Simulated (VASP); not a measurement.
Here is a VASP 6.6.1 calculation.

The input INCAR:

```
SYSTEM = LiCl
PREC     = Accurate       ! precision mode
ENCUT    = 520            ! plane-wave cutoff, eV
EDIFF    = 1E-6           ! SCF threshold, eV
ISMEAR   = 0              ! smearing method
SIGMA    = 0.1            ! smearing width, eV
LREAL    = .FALSE.        ! projectors in reciprocal space
LASPH    = .TRUE.         ! aspherical terms in the spheres
NELM     = 80             ! most SCF steps
ALGO     = Normal         ! electronic algorithm
ISIF     = 2              ! what is computed and relaxed
LWAVE    = .FALSE.        ! write WAVECAR
LCHARG   = .FALSE.        ! write CHGCAR
GGA      = PE             ! functional
NBANDS   = 18             ! bands
```

KPOINTS

```
Automatic mesh
0
G
  6 6 6
  0 0 0
```

The input POSCAR:

```
LiCl
1.0
    2.0252686721      1.1692894130      6.7545642670
   -2.0252686721      1.1692894130      6.7545642670
    0.0000000000     -2.3385788261      6.7545642670
Li Cl
2 2
Direct
    0.8847969132      0.8847969132      0.8847969132
    0.1152030868      0.1152030868      0.1152030868
    0.2358772798      0.2358772798      0.2358772798
    0.7641227202      0.7641227202      0.7641227202
```

Potentials or basis: VASP PAW PBE potentials, release 64 (Li_sv, Cl).

The run is started by

```bash
$ cat potpaw_PBE.64/Li_sv/POTCAR potpaw_PBE.64/Cl/POTCAR > POTCAR
$ mpirun -np 1 vasp_std > vasp.out
```

**Question.** Predict the band gap on the k mesh.

**Answer.** 5.75 eV.

**Question.** Predict the largest force.

**Answer.** 0.037 eV/Å.

Forces on the atoms (eV/Å):
```
Li   0.000  0.000  0.031
Li   0.000  0.000 -0.031
Cl   0.000  0.000  0.037
Cl   0.000  0.000 -0.037
```

Caveat: the cell differs from its parent crystal (atoms taken out). A k mesh can miss the band edges.

Time and hardware: the PBE single point behind this (4 atoms in its input) took 64 s on one MPI rank of Intel Xeon 6975P-C (Granite Rapids). The host was shared with other jobs.
